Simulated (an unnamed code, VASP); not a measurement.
**CsI in VASP and in the unnamed code**

The input INCAR:

```
PREC     = Accurate       # precision mode
ENCUT    = 500            # plane-wave cutoff, eV
EDIFF    = 1E-6           # SCF threshold, eV
ISMEAR   = 0              # smearing method
SIGMA    = 0.1            # smearing width, eV
LREAL    = F              # projectors in reciprocal space
LASPH    = T              # aspherical terms in the spheres
NELM     = 120            # most SCF steps
ALGO     = Normal         # electronic algorithm
ISIF     = 2              # what is computed and relaxed
LWAVE    = F              # write WAVECAR
LCHARG   = F              # write CHGCAR
GGA      = PE             # functional
NBANDS   = 15             # bands
GGA_COMPAT= F
```

The input KPOINTS:

```
Automatic mesh
0
Gamma
  4 4 4
```

The input POSCAR:

```
CsI
1.0
    0.0000000000      3.8124504137      3.8124504137
    3.8124504137      0.0000000000      3.8124504137
    3.8124504137      3.8124504137      0.0000000000
Cs I
1 1
Direct
    0.0000000000      0.0000000000      0.0000000000
    0.5000000000      0.5000000000      0.5000000000
```

Input for the unnamed code:

```yaml
crystal:
  lattice:
    - [0.0, 3.8124504137, 3.8124504137]
    - [3.8124504137, 0.0, 3.8124504137]
    - [3.8124504137, 3.8124504137, 0.0]
  atoms:
    - { symbol: Cs, position: [0.0, 0.0, 0.0] }
    - { symbol: I, position: [0.5, 0.5, 0.5] }
basis:
  ecutwfc: 420
kpoints:
  mp_grid: { grid: [4, 4, 4] }
hamiltonian:
  xc: pbe
scf:
  occupations: { method: gaussian, width: 0.1 }
output:
  forces: true
  stress: true
  eigenvalues: true
```

Alike in both runs: task single point; functional PBE; k mesh 4 × 4 × 4; occupations gaussian, width 0.1 eV; no spin polarisation.

|  | VASP | unnamed code |
| --- | --- | --- |
| version | VASP 6.6.1 | unnamed code |
| potentials or method | VASP PAW PBE potentials, release 64 (Cs_sv, I), cutoff 500 eV | scalar-relativistic, plane waves, PAW |
| valence electrons in the cell | 16 | 26 |

|  | VASP | unnamed code | unnamed code less VASP |
| --- | --- | --- | --- |
| gap on the k mesh at the Fermi level (eV) | 4.05 | 4.06 | +0.012 |
| least direct gap on the mesh (eV) | 4.05 | 4.06 | +0.012 |
| pressure (GPa) | 1.0 | 0.9 | -0.03 |

With one functional, cell and mesh, what is left measures potentials, basis and numerics. VASP's potentials hold 16 valence electrons a cell and the unnamed code's 26, so a difference there can come from the potentials and not from the codes.

Neither program's run includes spin-orbit coupling.
